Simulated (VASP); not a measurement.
Write the native input for VASP 6.6.1 that does the following.

```
Task                   : single point
Functional             : PBE
Potentials or basis    : VASP PAW PBE potentials, release 64 (Cr_sv)
Cutoff                 : 600 eV
k mesh                 : 17 × 17 × 9
Occupations            : fermi-dirac, width 0.1 eV
Spin                   : no spin polarisation
Dipole correction      : no
Further INCAR settings : ALGO = Normal; EDIFF = 1e-06; NBANDS = 21
```

The structure of Cr lies in POSCAR:

```
Cr
1.0
    2.2119492345      0.0000000000      0.0000000000
   -1.1059746173      1.9156042290      0.0000000000
    0.0000000000      0.0000000000      3.8284182233
Cr
2
Direct
    0.3333333333      0.6666666667      0.2500000000
    0.6666666667      0.3333333333      0.7500000000
```

This isn't the form of Cr at room conditions, which is bcc.

These files were run (other wordings do the same):

INCAR

```
  PREC = Accurate
  ENCUT = 600
  EDIFF = 1E-6
  ISMEAR = -1
  SIGMA = 0.1
  LREAL = False
  LASPH = True
  NELM = 120
  ALGO = Normal
  ISIF = 2
  LWAVE = False
  LCHARG = False
  GGA = PE
  NBANDS = 21
  GGA_COMPAT = False
```

KPOINTS

```
Automatic mesh
0
Gamma
  17 17 9
```

Potentials or basis: VASP PAW PBE potentials, release 64 (Cr_sv).

Launch:

```bash
$ cat potpaw_PBE.64/Cr_sv/POTCAR > POTCAR
$ mpirun -np 1 vasp_std > vasp.out
```

It gave:

```
Pressure               : 189.3 GPa
Band gap on the k mesh : zero (bands 14 and 15 overlap by 2.47 eV)
```

Caveat: the cell stands under pressure; the run has no spin polarisation.

Wall time 50 s on 1 thread of AMD EPYC 7R43 64-Core Processor (Zen 3), with other jobs on the host, peak memory 0.13 GiB.
